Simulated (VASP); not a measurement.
# BaO (Fm-3m) in VASP: further runs, part 2 of 2

VASP 6.6.1. The steps go on from the part before.

## (3) Single point, LDA

Contents of INCAR:

```
SYSTEM = BaO
PREC = Accurate
ENCUT = 600
EDIFF = 1E-6
ISMEAR = 0
SIGMA = 0.02
LREAL = .False.
LASPH = .True.
NELM = 120
ALGO = Normal
ISIF = 2
LWAVE = .False.
LCHARG = .False.
NBANDS = 15
GGA_COMPAT = .False.
```

Contents of KPOINTS:

```
Automatic mesh
0
Gamma
  10 10 10
  0 0 0
```

Contents of POSCAR:

```
BaO
1.0
    0.0000000000      2.7169876876      2.7169876876
    2.7169876876      0.0000000000      2.7169876876
    2.7169876876      2.7169876876      0.0000000000
Ba O
1 1
Direct
    0.0000000000      0.0000000000      0.0000000000
    0.5000000000      0.5000000000      0.5000000000
```

Potentials or basis: VASP PAW LDA potentials, release 64 (Ba_sv, O).

The run is started by

```bash
$ cat potpaw_LDA.64/Ba_sv/POTCAR potpaw_LDA.64/O/POTCAR > POTCAR
$ mpirun -np 1 vasp_std > vasp.out
```

OUTCAR:

```text
SYSTEM = BaO
   PREC = Accurate
   ENCUT = 600
   EDIFF = 1E-6
   ISMEAR = 0
   LREAL = .False.
   LASPH = .True.
   NELM = 120
   ISIF = 2

 ion  position               nearest neighbor table
   1  0.000  0.000  0.000-   2 2.72   2 2.72   2 2.72   2 2.72   2 2.72   2 2.72
   2  0.500  0.500  0.500-   1 2.72   1 2.72   1 2.72   1 2.72   1 2.72   1 2.72

  LATTYP: Found a face centered cubic cell.
 ALAT       =     5.4339753752

  Lattice vectors:

 A1 = (   0.0000000000,   2.7169876876,   2.7169876876)
 A2 = (   2.7169876876,   0.0000000000,   2.7169876876)
 A3 = (   2.7169876876,   2.7169876876,   0.0000000000)

Analysis of symmetry for initial positions (statically):
=====================================================================
 Subroutine PRICEL returns:
 Original cell was already a primitive cell.

 Routine SETGRP: Setting up the symmetry group for a
 face centered cubic supercell.

 Subroutine GETGRP returns: Found 48 space group operations
 (whereof 48 operations were pure point group operations)
 out of a pool of 48 trial point group operations.

The static configuration has the point symmetry O_h .

Analysis of symmetry for dynamics (positions and initial velocities):
=====================================================================
 Subroutine PRICEL returns:
 Original cell was already a primitive cell.

 Routine SETGRP: Setting up the symmetry group for a
 face centered cubic supercell.

 Subroutine GETGRP returns: Found 48 space group operations
 (whereof 48 operations were pure point group operations)
 out of a pool of 48 trial point group operations.

The dynamic configuration has the point symmetry O_h .

 Subroutine INISYM returns: Found 48 space group operations
 (whereof 48 operations are pure point group operations),
 and found     1 'primitive' translations

----------------------------------------------------------------------------------------

                                     Primitive cell

  volume of cell :      40.1137

  direct lattice vectors                    reciprocal lattice vectors
     0.000000000  2.716987688  2.716987688    -0.184027334  0.184027334  0.184027334
     2.716987688  0.000000000  2.716987688     0.184027334 -0.184027334  0.184027334
     2.716987688  2.716987688  0.000000000     0.184027334  0.184027334 -0.184027334

  length of vectors
     3.842400837  3.842400837  3.842400837     0.318744692  0.318744692  0.318744692

  position of ions in fractional coordinates (direct lattice)
     0.000000000  0.000000000  0.000000000
     0.500000000  0.500000000  0.500000000

  ion indices of the primitive-cell ions
   primitive index   ion index
                 1           1
                 2           2

----------------------------------------------------------------------------------------

 KPOINTS: Automatic mesh

Automatic generation of k-mesh.
 Grid dimensions read from file:
 generate k-points for:   10   10   10

 Generating k-lattice:

  Cartesian coordinates                     Fractional coordinates (reciprocal lattice)
    -0.018402733  0.018402733  0.018402733     0.100000000  0.000000000  0.000000000
     0.018402733 -0.018402733  0.018402733     0.000000000  0.100000000  0.000000000
     0.018402733  0.018402733 -0.018402733     0.000000000  0.000000000  0.100000000

  Length of vectors
     0.031874469  0.031874469  0.031874469

[... 38 lines left out ...]
   dimension x,y,z NGX =    32 NGY =   32 NGZ =   32
   dimension x,y,z NGXF=    64 NGYF=   64 NGZF=   64
   ions per type =               1   1
   NGX,Y,Z   is equivalent  to a cutoff of  13.85, 13.85, 13.85 a.u.
   NGXF,Y,Z  is equivalent  to a cutoff of  27.69, 27.69, 27.69 a.u.
 SYSTEM =  BaO
   PREC   = accura    normal or accurate (medium, high low for compatibility)
   ISTART =      0    job   : 0-new  1-cont  2-samecut
   ICHARG =      2    charge: 1-file 2-atom 10-const
   ISPIN  =      1    spin polarized calculation?
   LNONCOLLINEAR =      F non collinear calculations
   LSORBIT =      F    spin-orbit coupling
   LASPH  =      T    aspherical Exc in radial PAW
   ENCUT  =  600.0 eV  44.10 Ry    6.64 a.u.   7.67  7.67  7.67*2*pi/ulx,y,z
   NELM   =    120;   NELMIN=  2; NELMDL= -5     # of ELM steps
   EDIFF  = 0.1E-05   stopping-criterion for ELM
   LREAL  =      F    real-space projection
   EDIFFG = 0.1E-04   stopping-criterion for IOM
   NSW    =      0    number of steps for IOM
   IBRION =     -1    ionic relax: 0-MD 1-quasi-New 2-CG
   NFREE  =      0    steps in history (QN), initial steepest desc. (CG)
   ISIF   =      2    stress and relaxation
   ISYM   =      2    0-nonsym 1-usesym 2-fastsym
   POTIM  = 0.5000    time-step for ionic-motion
   TEBEG  =    0.0;   TEEND  =   0.0 temperature during run
   PSTRESS=    0.0 pullay stress
   NELECT =      16.0000    total number of electrons
   NUPDOWN=      -1.0000    fix difference up-down
   EMIN   =  10.00;   EMAX   =-10.00  energy-range for DOS
   EFERMI =   0.00;   METHOD = LEGACY
   ISMEAR =     0;   SIGMA  =   0.02  broadening in eV -4-tet -1-fermi 0-gaus
   EFERMI_NEDOS =   21; number of points for ismear=-14 and -15
   IALGO  =     38    algorithm
   IMIX   =      4    mixing-type and parameters
     AMIX     =   0.40;   BMIX     =  1.00
     AMIX_MAG =   1.60;   BMIX_MAG =  1.00
  volume/ion in A,a.u.               =      20.06       135.35
  Fermi-wavevector in a.u.,A,eV,Ry     =   1.205084  2.277278 19.758739  1.452226
  Thomas-Fermi vector in A             =   2.340790
   LORBIT       =      0    0 simple, 1 ext, 2 COOP (PROOUT), +10 PAW based schemes
   GGA     = CA    functional components
   LHFCALC =     F    Hartree Fock is set to
   AEXX    =    0.0000 exact exchange contribution
   IVDW    =     0    specifies the selected vdW correction
   LEPSILON=     F    determine dielectric tensor
   LRPA    =     F    only Hartree local field effects (RPA)
 non-spin polarized calculation
 Gauss-broadening in eV      SIGMA  =   0.02
  energy-cutoff  :      600.00
  volume of cell :       40.11
 maximum number of plane-waves:      1363
   NGX = 15   NGY = 15   NGZ = 15

 number of electron      15.9999998 magnetization

 Free energy of the ion-electron system (eV)
  ---------------------------------------------------
  ext. energy  EPLUGINS =         0.00000000
  ---------------------------------------------------
  free energy    TOTEN  =       -13.10496798 eV

  energy without entropy =      -13.10496798  energy(sigma->0) =      -13.10496798

 E-fermi :   2.0929     XC(G=0): -10.3316

 val. band max:        1.9689372643   @ k =   0.5000   0.5000   0.0000
 cond. band min:       3.5665660315   @ k =   0.5000   0.5000   0.0000
 fundamental gap:      1.5976287672
 Fermi energy:         2.0928945698

 k-point     1 :       0.0000    0.0000    0.0000
  band No.  band energies     occupation
      1     -23.8228      2.00000
      2     -12.9100      2.00000
      3      -8.2092      2.00000
      4      -8.2092      2.00000
      5      -8.2092      2.00000
      6       1.4401      2.00000
      7       1.4401      2.00000
      8       1.4401      2.00000
      9       5.5286      0.00000
     10       6.5116      0.00000
     11       6.5116      0.00000
     12       6.5116      0.00000
     13       8.9762      0.00000
     14       8.9762      0.00000
[... 401 lines left out ...]
      2     -13.3515      2.00000
      3      -9.2432      2.00000
      4      -8.7628      2.00000
      5      -8.7588      2.00000
      6       1.0048      2.00000
      7       1.3962      2.00000
      8       1.4550      2.00000
      9       4.2348      0.00000
     10       8.1972      0.00000
     11      10.0131      0.00000
     12      10.3094      0.00000
     13      11.0459      0.00000
     14      11.8604      0.00000
     15      16.7714      0.00000

 [... further k-points ...]

------------------------ aborting loop because EDIFF is reached ----------------------------------------

  FORCE on cell =-STRESS in cart. coord.  units (eV):
  Direction    XX          YY          ZZ          XY          YZ          ZX
  --------------------------------------------------------------------------------------
  -------------------------------------------------------------------------------------
  Total        0.5490082      0.5490082      0.5490082      0.0000000      0.0000000      0.0000000
  in kB       21.9278694     21.9278694     21.9278694      0.0000000      0.0000000      0.0000000
  external PRESSURE =      21.9278694 kB  Pullay stress =       0.0000000 kB

 VOLUME and BASIS-vectors are now :
 -----------------------------------------------------------------------------
  energy-cutoff  :      600.00
  volume of cell :       40.11
      direct lattice vectors                 reciprocal lattice vectors
     0.000000000  2.716987688  2.716987688    -0.184027334  0.184027334  0.184027334
     2.716987688  0.000000000  2.716987688     0.184027334 -0.184027334  0.184027334
     2.716987688  2.716987688  0.000000000     0.184027334  0.184027334 -0.184027334

 POSITION                                       TOTAL-FORCE (eV/Angst)
 -----------------------------------------------------------------------------------
      0.00000      0.00000      0.00000        -0.000000      0.000000     -0.000000
      2.71699      2.71699      2.71699         0.000000     -0.000000      0.000000
 -----------------------------------------------------------------------------------
    total drift:                                0.000000     -0.000000      0.000000

  FREE ENERGIE OF THE ION-ELECTRON SYSTEM (eV)
  ---------------------------------------------------
  free  energy   TOTEN  =       -13.1049679811 eV

  energy  without entropy=      -13.1049679811  energy(sigma->0) =      -13.10496798
```

Wall time 29 s (1 thread of Intel Xeon Platinum 8488C (Sapphire Rapids), shared host); peak memory 0.17 GiB.

What came out:

* Free energy: -13.1050 eV
* Pressure: 2.2 GPa
* Band gap on the k mesh: 1.60 eV

Caveat: spin-orbit coupling is left out, which moves the levels of the heavy elements. A k mesh can miss the band edges.

## (4) Relaxation of cell and atoms, LDA

This run uses another cell than the first one, of 21.73 Å³/atom.

Contents of INCAR:

```
ALGO = Normal ; EDIFF = 1E-7
EDIFFG = -0.002 ; ENCUT = 600
GGA = CA ; GGA_COMPAT = False
IBRION = 2 ; ISIF = 3
ISMEAR = 0 ; LASPH = True
LCHARG = False ; LREAL = False
LWAVE = False ; NELM = 120
NELMIN = 4 ; NSW = 100
PREC = Accurate ; SIGMA = 0.02
```

Contents of KPOINTS:

```
k-points
0
Gamma
  8 8 8
```

Contents of POSCAR:

```
BaO
1.0
    0.0000000000      2.7903917100      2.7903917100
    2.7903917100      0.0000000000      2.7903917100
    2.7903917100      2.7903917100      0.0000000000
Ba O
1 1
Direct
    0.0000000000      0.0000000000      0.0000000000
    0.5000000000      0.5000000000      0.5000000000
```

The run is started by

```bash
$ cat potpaw_LDA.64/Ba_sv/POTCAR potpaw_LDA.64/O/POTCAR > POTCAR
$ mpirun -np 1 vasp_std > vasp.out
```

Run time: 32 s. Hardware: 1 thread of Intel Xeon Platinum 8488C (Sapphire Rapids), shared host; peak memory 0.17 GiB.

The run converged. Its results:

```
Free energy                           : -13.1150 eV
Relaxed volume                        : 20.55 Å³/atom
Relaxed cell                          : a = 3.873 Å, b = 3.873 Å, c = 3.873 Å, α = 60.00°, β = 60.00°, γ = 60.00°
Space group after relaxing (to 0.1 Å) : Fm-3m (No. 225)
Energy gained by relaxing             : 16.1 meV/atom
Ionic steps                           : 3
Pressure after relaxing               : 0.0 GPa
Band gap on the k mesh                : 1.70 eV
```

The path:
```csv
step,energy change (eV),largest force (eV/Å),pressure (GPa),volume (Å³)
1,0.0000,0.0000,-4.15,43.45
2,-0.0243,0.0000,2.41,40.01
3,-0.0322,0.0000,0.00,41.09
```

Final structure:
```
CELL_PARAMETERS angstrom
0.00000 2.73895 2.73895
2.73895 0.00000 2.73895
2.73895 2.73895 0.00000
ATOMIC_POSITIONS crystal
Ba 0.00000 0.00000 0.00000
O 0.50000 0.50000 0.50000
```

Levels at points of the mesh, in eV from the valence-band top:
| k point | band 4 | band 5 | band 6 | band 7 | band 8 | band 9 | band 10 | band 11 | band 12 |
| --- | --- | --- | --- | --- | --- | --- | --- | --- | --- |
| (0.00, 0.00, 0.00) | -10.21 | -10.21 | -0.46 | -0.46 | -0.46 | 3.46 | 4.57 | 4.57 | 4.57 |
| (0.50, 0.00, 0.00) | -10.34 | -10.34 | -2.22 | -1.68 | -1.68 | 4.85 | 7.22 | 7.22 | 8.13 |
| (0.50, 0.50, 0.00) | -10.88 | -10.88 | -0.22 | -0.22 | 0.00 | 1.70 | 6.07 | 9.06 | 9.36 |

Caveat: spin-orbit coupling is left out, which moves the levels of the heavy elements.

## (5) The runs side by side

```csv
task,cell,k mesh,gap on the mesh (eV),pressure (GPa)
single point,"a = 3.842 Å, angles 60.0°, 2 atoms",8 × 8 × 8,1.60,2.2
single point,"a = 3.842 Å, angles 60.0°, 2 atoms",10 × 10 × 10,1.60,2.2
relaxation of cell and atoms,"relaxed from a = 3.946 Å, angles 60.0°, 2 atoms",8 × 8 × 8,1.70,0.0
```

Alike in all rows: level LDA; potentials or basis VASP PAW LDA potentials, release 64 (Ba_sv, O); no spin polarisation; cutoff (eV) 600; smearing gaussian 0.02 eV.

Caveats: spin-orbit coupling is left out, which moves the levels of the heavy elements.

Absolute energies hang on the potentials; compare differences alone.
